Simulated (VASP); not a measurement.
# ZnS in VASP: relaxation of the atoms with PBE+D3(BJ)

Aim: the relaxation of the atoms of ZnS with PBE+D3(BJ).

Everything below comes from runs of VASP 6.6.1. Logs are shortened: lines on timing, memory, paths and dates and some standing lists are left out, and cuts for length are marked.

## Step 1: The cell of the first run

The cell holds a slab with vacuum, 4 atoms: a = 3.867 Å, b = 3.867 Å, c = 30.000 Å, α = 90.00°, β = 90.00°, γ = 90.00°.

## Step 2: Relaxation of the atoms, PBE+D3(BJ) (biaxial strain -0.020)

The input, INCAR:

```
  PREC = Accurate
  ENCUT = 450
  EDIFF = 1E-7
  ISMEAR = 0
  SIGMA = 0.02
  LREAL = False
  LASPH = True
  NELM = 120
  ALGO = Normal
  ISIF = 2
  LWAVE = False
  LCHARG = False
  LDIPOL = True
  IDIPOL = 3
  DIPOL = 0.5 0.5 0.500
  GGA = PE
  IVDW = 12
  IBRION = 2
  NSW = 60
  EDIFFG = -0.01
  GGA_COMPAT = False
  NELMIN = 4
  NELMDL = -8
```

The input, KPOINTS:

```
Automatic mesh
0
Gamma
  6 6 1
```

The input, POSCAR:

```
ZnS
1.0
    3.8666085870      0.0000000000      0.0000000000
    0.0000000000      3.8666085870      0.0000000000
    0.0000000000      0.0000000000     30.0000000000
Zn S
2 2
Direct
    0.0000000000      0.0000000000      0.5000000000
    0.5000000000      0.5000000000      0.5000000000
    0.0000000000      0.5000000000      0.5453403914
    0.5000000000      0.0000000000      0.4546596086
```

Potentials or basis: VASP PAW PBE potentials, release 64 (Zn, S).

Launch:

```bash
> cat potpaw_PBE.64/Zn/POTCAR potpaw_PBE.64/S/POTCAR > POTCAR
> mpirun -np 1 vasp_std > vasp.out
```

OUTCAR:

```text
PREC = Accurate
   ENCUT = 450
   EDIFF = 1E-7
   ISMEAR = 0
   LREAL = False
   LASPH = True
   NELM = 120
   ISIF = 2
   GGA = PE
   IVDW = 12
   IBRION = 2
   NSW = 60
   EDIFFG = -0.01
   NELMIN = 4
   NELMDL = -8
 IVDW          = 12

 ion  position               nearest neighbor table
   1  0.000  0.000  0.500-   3 2.36   4 2.36   3 2.36   4 2.36   2 2.73   2 2.73   2 2.73   2 2.73

   2  0.500  0.500  0.500-   3 2.36   4 2.36   4 2.36   3 2.36   1 2.73   1 2.73   1 2.73   1 2.73

   3  0.000  0.500  0.545-   1 2.36   2 2.36   1 2.36   2 2.36
   4  0.500  0.000  0.455-   1 2.36   2 2.36   2 2.36   1 2.36

  LATTYP: Found a simple tetragonal cell.
 ALAT       =     3.8666085870
 C/A-ratio  =     7.7587372306

  Lattice vectors:

 A1 = (   3.8666085870,   0.0000000000,   0.0000000000)
 A2 = (   0.0000000000,   3.8666085870,   0.0000000000)
 A3 = (   0.0000000000,   0.0000000000,  30.0000000000)

Analysis of symmetry for initial positions (statically):
=====================================================================
 Subroutine PRICEL returns:
 Original cell was already a primitive cell.

 Routine SETGRP: Setting up the symmetry group for a
 simple tetragonal supercell.

 Subroutine GETGRP returns: Found 16 space group operations
 (whereof  8 operations were pure point group operations)
 out of a pool of 16 trial point group operations.

The static configuration has the point symmetry D_2d.
 The point group associated with its full space group is D_4h.

Analysis of symmetry for dynamics (positions and initial velocities):
=====================================================================
 Subroutine PRICEL returns:
 Original cell was already a primitive cell.

 Routine SETGRP: Setting up the symmetry group for a
 simple tetragonal supercell.

 Subroutine GETGRP returns: Found 16 space group operations
 (whereof  8 operations were pure point group operations)
 out of a pool of 16 trial point group operations.

The dynamic configuration has the point symmetry D_2d.
 The point group associated with its full space group is D_4h.

 Subroutine INISYM returns: Found 16 space group operations
 (whereof  8 operations are pure point group operations),
 and found     1 'primitive' translations

----------------------------------------------------------------------------------------

                                     Primitive cell

  volume of cell :     448.5199

[... 86 lines left out ...]
   TEBEG  =    0.0;   TEEND  =   0.0 temperature during run
   PSTRESS=    0.0 pullay stress
   NELECT =      36.0000    total number of electrons
   NUPDOWN=      -1.0000    fix difference up-down
   EMIN   =  10.00;   EMAX   =-10.00  energy-range for DOS
   EFERMI =   0.00;   METHOD = LEGACY
   ISMEAR =     0;   SIGMA  =   0.02  broadening in eV -4-tet -1-fermi 0-gaus
   EFERMI_NEDOS =   21; number of points for ismear=-14 and -15
   IALGO  =     38    algorithm
   IMIX   =      4    mixing-type and parameters
     AMIX     =   0.40;   BMIX     =  1.00
     AMIX_MAG =   1.60;   BMIX_MAG =  1.00
  volume/ion in A,a.u.               =     112.13       756.69
  Fermi-wavevector in a.u.,A,eV,Ry     =   0.706179  1.334486  6.785082  0.498689
  Thomas-Fermi vector in A             =   1.791890
   LORBIT       =      0    0 simple, 1 ext, 2 COOP (PROOUT), +10 PAW based schemes
   GGA     = PE    functional components
   LHFCALC =     F    Hartree Fock is set to
   AEXX    =    0.0000 exact exchange contribution
   IVDW    =    12    specifies the selected vdW correction
   LEPSILON=     F    determine dielectric tensor
   LRPA    =     F    only Hartree local field effects (RPA)
 conjugate gradient relaxation of ions
 non-spin polarized calculation
 Gauss-broadening in eV      SIGMA  =   0.02
  energy-cutoff  :      450.00
  volume of cell :      448.52
 maximum number of plane-waves:      9787
 NGX is ok and might be reduce to    28
   NGX = 13   NGY = 13   NGZ =103

--------------------------------------- Ionic step        1  -------------------------------------------

 number of electron      35.9999986 magnetization

 Free energy of the ion-electron system (eV)
  ---------------------------------------------------
  ext. energy  EPLUGINS =         0.00000000
  ---------------------------------------------------
  free energy    TOTEN  =       -12.67849228 eV

  energy without entropy =      -12.67849228  energy(sigma->0) =      -12.67849228

------------------------ aborting loop because EDIFF is reached ----------------------------------------

 Edisp (eV)   -0.82786

 E8    (eV) :    -0.3461
[... 33 lines left out ...]
--------------------------------------- Ionic step        2  -------------------------------------------

 number of electron      35.9999985 magnetization

 dipolmoment           0.000000      0.000000      0.000000 electrons x Angstroem

------------------------ aborting loop because EDIFF is reached ----------------------------------------

 Edisp (eV)   -0.82455

 E8    (eV) :    -0.3445
[... 33 lines left out ...]
--------------------------------------- Ionic step        3  -------------------------------------------

 number of electron      35.9999984 magnetization

 dipolmoment           0.000000      0.000000     -0.000000 electrons x Angstroem

 Free energy of the ion-electron system (eV)
  ---------------------------------------------------
  ext. energy  EPLUGINS =         0.00000000
  ---------------------------------------------------
  free energy    TOTEN  =       -12.70211984 eV

  energy without entropy =      -12.70211984  energy(sigma->0) =      -12.70211984

 E-fermi :  -4.9252     XC(G=0):  -2.0627

 val. band max:       -5.0199289338   @ k =   0.0000   0.0000   0.0000
 cond. band min:      -1.8837643610   @ k =   0.0000   0.0000   0.0000
 fundamental gap:      3.1361645728
 Fermi energy:        -4.9251740415

 k-point     1 :       0.0000    0.0000    0.0000
  band No.  band energies     occupation
      1     -17.8763      2.00000
      2     -16.8186      2.00000
      3     -11.6529      2.00000
      4     -11.6061      2.00000
      5     -11.5504      2.00000
      6     -11.5504      2.00000
[... 239 lines left out ...]
     21      -0.0075      0.00000
     22      -0.0075      0.00000

------------------------ aborting loop because EDIFF is reached ----------------------------------------

 vacuum level on the upper side and lower side of the slab       (xc-potential included)        -0.005        -0.005

 Edisp (eV)   -0.82146

 E8    (eV) :    -0.3431

  FORCE on cell =-STRESS in cart. coord.  units (eV):
  Direction    XX          YY          ZZ          XY          YZ          ZX
  --------------------------------------------------------------------------------------
  -------------------------------------------------------------------------------------
  Total       0.98699     0.98699    -0.08462     0.00000     0.00000     0.00000
  in kB       3.52567     3.52567    -0.30227     0.00000     0.00000     0.00000
  external pressure =        2.25 kB  Pullay stress =        0.00 kB
[... 19 lines left out ...]
  FREE ENERGIE OF THE ION-ELECTRON SYSTEM (eV)
  ---------------------------------------------------
  free  energy   TOTEN  =       -13.5235822543 eV

  energy  without entropy=      -13.5235822543  energy(sigma->0) =      -13.52358225

 reached required accuracy - stopping structural energy minimisation

 vacuum level on the upper side and lower side of the slab         1.458         1.458
```

OSZICAR:

```text
N       E                     dE             d eps       ncg     rms          rms(c)
DAV:   1     0.207820682016E+03    0.20782E+03   -0.12546E+04   480   0.109E+03
DAV:   2     0.143943085202E+02   -0.19343E+03   -0.19030E+03   588   0.253E+02
DAV:   3    -0.126490267487E+02   -0.27043E+02   -0.26928E+02   522   0.921E+01
[... 44 lines left out ...]
DAV:   5    -0.127021222207E+02   -0.63915E-05   -0.86868E-05   580   0.116E-01    0.379E-02
DAV:   6    -0.127021195242E+02    0.26964E-05   -0.10824E-05   540   0.319E-02    0.307E-02
DAV:   7    -0.127021190354E+02    0.48879E-06   -0.10253E-05   576   0.272E-02    0.107E-02
DAV:   8    -0.127021199082E+02   -0.87277E-06   -0.24301E-06   494   0.969E-03    0.132E-02
DAV:   9    -0.127021198429E+02    0.65324E-07   -0.37295E-07   414   0.705E-03
   3 F= -.13523582E+02 E0= -.13523582E+02  d E =-.172269E-01
```

It took 9.5 min on 1 thread of Intel Xeon 8259CL, shared host; peak memory 0.46 GiB.

Results:

```yaml
Free_energy: -13.5236 eV
Energy_gained_by_relaxing: 4.3 meV/atom
Ionic_steps: 3
Largest_force_after_relaxing: 0.008 eV/Å
Band_gap_on_the_k_mesh: 3.14 eV, direct
Dispersion_energy_per_atom: -0.205 eV
```

Forces in eV/Å, atoms in the order of the input:
```
Zn   0.000  0.000  0.000
Zn   0.000  0.000  0.000
S    0.000  0.000 -0.008
S    0.000  0.000  0.008
```

The path:
```csv
step,energy change (eV),largest force (eV/Å),pressure (GPa)
1,0.0000,0.4367,0.56
2,-0.0134,0.2038,0.39
3,-0.0172,0.0081,0.22
```

Final structure:
```
Zn S
1.0
     3.86661    0.00000    0.00000
     0.00000    3.86661    0.00000
     0.00000    0.00000   30.00000
Zn S
2 2
Direct
  0.00000 0.00000 0.50000
  0.50000 0.50000 0.50000
  0.00000 0.50000 0.54669
  0.50000 0.00000 0.45331
```

Levels at points of the mesh, in eV from the valence-band top:
| k point | band 15 | band 16 | band 17 | band 18 | band 19 | band 20 | band 21 | band 22 |
| --- | --- | --- | --- | --- | --- | --- | --- | --- |
| (0.00, 0.00, 0.00) | -2.12 | -0.45 | 0.00 | 0.00 | 3.14 | 3.20 | 3.78 | 6.10 |
| (0.50, 0.00, 0.00) | -0.99 | -0.99 | -0.65 | -0.65 | 3.93 | 3.93 | 6.41 | 6.41 |
| (0.50, 0.50, 0.00) | -2.27 | -2.27 | -2.24 | -2.24 | 4.46 | 4.46 | 5.01 | 5.01 |

Caveat: the cell differs from its parent crystal (biaxial strain -0.020).
